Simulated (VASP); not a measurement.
**Hf4Si4O17 (a cell with a defect): single point with LDA**

Hf4Si4O17 (a cell with a defect):

```
Hf Si O
1.0
     6.64653    0.00000    0.00000
     0.00000    6.64653    0.00000
     0.00000    0.00000    6.01473
Hf Si O
4 4 17
Cartesian
  0.0249 -0.0897 0.0238
  3.3508 3.1683 2.8968
  -0.1342 3.1893 1.4820
  3.3199 -0.0318 4.5254
  0.0387 3.2836 4.4923
  3.4790 0.3050 1.5778
  0.0729 -0.0969 3.0136
  3.3881 3.4058 -0.0277
  0.1081 5.3436 1.9034
  3.5369 2.1376 4.9576
  1.2149 3.2869 3.3824
  4.6257 -0.1745 0.3167
  2.2258 0.1495 0.4144
  5.4508 3.3779 3.4220
  0.1998 1.1201 1.9258
  3.2113 4.5253 4.8084
  2.1336 3.2923 1.0439
  5.4429 0.0120 4.0244
  0.0869 4.4579 5.6175
  2.6526 1.1508 2.9023
  -0.0203 2.0394 5.5717
  3.4472 5.5804 2.5798
  1.1585 -0.2614 4.2272
  4.6038 3.8896 0.9500
  4.4232 1.7344 1.7070
```

* Program: VASP 6.6.1
* Task: single point
* Functional: LDA
* Potentials or basis: VASP PAW LDA potentials, release 64 (Hf_pv, Si, O)
* Cutoff: 520 eV
* k mesh: 1 × 1 × 1, shifted
* Occupations: fermi-dirac, width 0.01 eV
* Spin: no spin polarisation
* Dipole correction: no
* Charge: -2
* Further INCAR settings: ALGO = Normal; EDIFF = 1e-06; NBANDS = 97; NELECT = 160.0

- Largest force: 0.449 eV/Å

Forces on the atoms (eV/Å):
```
Hf   0.001 -0.109 -0.035
Hf   0.039 -0.264 -0.081
Hf  -0.159  0.139 -0.007
Hf  -0.110 -0.084 -0.049
Si  -0.042  0.050  0.017
Si  -0.028 -0.004 -0.023
Si   0.051 -0.017 -0.006
Si   0.020  0.037  0.011
O   -0.115 -0.004 -0.202
O   -0.110 -0.043 -0.194
O    0.053 -0.051 -0.192
O    0.137  0.120 -0.230
O    0.051 -0.055 -0.218
O   -0.018 -0.119 -0.256
O   -0.124  0.030 -0.218
O    0.062  0.112 -0.108
O    0.121 -0.044  0.239
O   -0.045 -0.014  0.178
O   -0.055  0.038  0.193
O    0.432  0.062  0.105
O   -0.012  0.019  0.242
O    0.014  0.178  0.264
O   -0.037  0.131  0.233
O    0.061 -0.333  0.163
O   -0.186  0.223  0.176
```

Levels at points of the mesh, in eV from the Fermi level:
```csv
k point,band 77,band 78,band 79,band 80,band 81,band 82,band 83,band 84
"(0.25, 0.25, 0.25)",-1.43,-1.29,-1.04,-0.35,3.68,3.83,3.91,3.98
```

It took 2.7 min on 1 thread of Intel Xeon 8481C, with other jobs on the host, peak memory 0.31 GiB.

Caveat: the cell carries a net charge on a neutralising background, which shifts energy and pressure; the cell is charged against a uniform background, so pressure and absolute levels hang on convention; spin-orbit coupling is left out, which moves the levels of the heavy elements.
